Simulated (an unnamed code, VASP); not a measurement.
## Two plane-wave programs on CO2

The input INCAR:

```
SYSTEM = CO2
PREC = Accurate
ENCUT = 520
EDIFF = 1E-7
ISMEAR = 0
SIGMA = 0.02
LREAL = .FALSE.
LASPH = .TRUE.
NELM = 80
ALGO = Normal
ISIF = 2
LWAVE = .FALSE.
LCHARG = .TRUE.
GGA = PE
LELF = .TRUE.
LVHAR = .TRUE.
NBANDS = 25
```

Contents of KPOINTS:

```
Automatic mesh
0
G
  6 6 4
  0 0 0
```

File POSCAR:

```
CO2
1.0
    2.6412357707     -2.3998163600      0.0000000000
    2.6412357707      2.3998163600      0.0000000000
    0.0000000000      0.0000000000      6.5121469878
C O
2 4
Direct
    0.0000000000      0.0000000000      0.0000000000
    0.5000000000      0.5000000000      0.5000000000
    0.8095638994      0.1904361006      0.9103038892
    0.1904361006      0.8095638994      0.0896961108
    0.6904361006      0.3095638994      0.4103038892
    0.3095638994      0.6904361006      0.5896961108
```

Input for the unnamed code:

```yaml
crystal:
  lattice:
    - [2.6412357707, -2.39981636, 0.0]
    - [2.6412357707, 2.39981636, 0.0]
    - [0.0, 0.0, 6.5121469878]
  atoms:
    - { symbol: C, position: [0.0, 0.0, 0.0] }
    - { symbol: C, position: [0.5, 0.5, 0.5] }
    - { symbol: O, position: [0.8095638994, 0.1904361006, 0.9103038892] }
    - { symbol: O, position: [0.1904361006, 0.8095638994, 0.0896961108] }
    - { symbol: O, position: [0.6904361006, 0.3095638994, 0.4103038892] }
    - { symbol: O, position: [0.3095638994, 0.6904361006, 0.5896961108] }
basis:
  ecutwfc: 420
kpoints:
  mp_grid: { grid: [6, 6, 4] }
hamiltonian:
  xc: pbe
scf:
  occupations: { method: gaussian, width: 0.02 }
output:
  forces: true
  stress: true
  eigenvalues: true
  populations: true
```

Alike in both runs: task single point; functional PBE; k mesh 6 × 6 × 4; occupations gaussian, width 0.02 eV; no spin polarisation.

|  | VASP | unnamed code |
| --- | --- | --- |
| version | VASP 6.6.1 | unnamed code |
| potentials or method | VASP PAW PBE potentials, release 64 (C, O) | scalar-relativistic, plane waves, PAW |
| plane-wave cutoff (eV) | 520 | 420 |
| valence electrons in the cell | 32 | 32 |

The unnamed code gave:

```
gap on the k mesh at the Fermi level (eV)                     : 7.26
least direct gap on the mesh (eV)                             : 7.85
pressure (GPa)                                                : 34.1
traceless stress, the component that is largest in VASP (GPa) : 36.24
rms of the force components (eV/Å)                            : 5.434
```

Task: Estimate VASP's values.

Result: gap on the k mesh at the Fermi level (eV): 7.26; least direct gap on the mesh (eV): 7.84; pressure (GPa): 36.9; traceless stress, the component that is largest in VASP (GPa): 39.89; rms of the force components (eV/Å): 5.984.

Atom by atom the forces differ by 0.550 eV/Å (rms over components). Both programs put the cell under a high pressure, so it lies far from rest at this level.

Noted on VASP's run: the standard files for N, O and F lose accuracy on very short bonds.
